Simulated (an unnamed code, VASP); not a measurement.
# Sr in VASP and in the unnamed code

```
CELL_PARAMETERS angstrom
0.00000 2.95792 2.95792
2.95792 0.00000 2.95792
2.95792 2.95792 0.00000
ATOMIC_POSITIONS crystal
Sr 0.00000 0.00000 0.00000
```

Alike in both runs: functional PBEsol; k mesh 10 × 10 × 10; occupations gaussian, width 0.01 eV; no spin polarisation.

The unnamed code relaxed the structure, and its values are those at the end. VASP's run is a single point on that final structure, the one shown.

|  | VASP | unnamed code |
| --- | --- | --- |
| version | VASP 6.6.1 | unnamed code |
| potentials or method | VASP PAW PBE potentials, release 64 (Sr_sv) | scalar-relativistic, plane waves, PAW |
| plane-wave cutoff (eV) | 500 | 420 |
| valence electrons in the cell | 10 | 10 |

```csv
,VASP,unnamed code,unnamed code less VASP
gap on the k mesh at the Fermi level (eV),none,none,-
pressure (GPa),0.0,0.0,-0.01
```

VASP's potentials were made for PBE, not for PBEsol. A gap of «none» marks a metal or a gap that the smearing closes.

Cost of the runs:

- unnamed code: 11 s of wall time on 1 thread of an AMD EPYC 7R43 (Zen 3), started by `dft run input.yaml --threads 1 --pin off --max-ram 2560MiB --backend cpu --events-out ev --progress --plain --runs-dir out`.

Each time is that of a single run on a host shared with other jobs, which can slow it. The unnamed code's time covers its whole relaxation, of 5 steps. The unnamed code was a development build. These times show the scale of the cost.
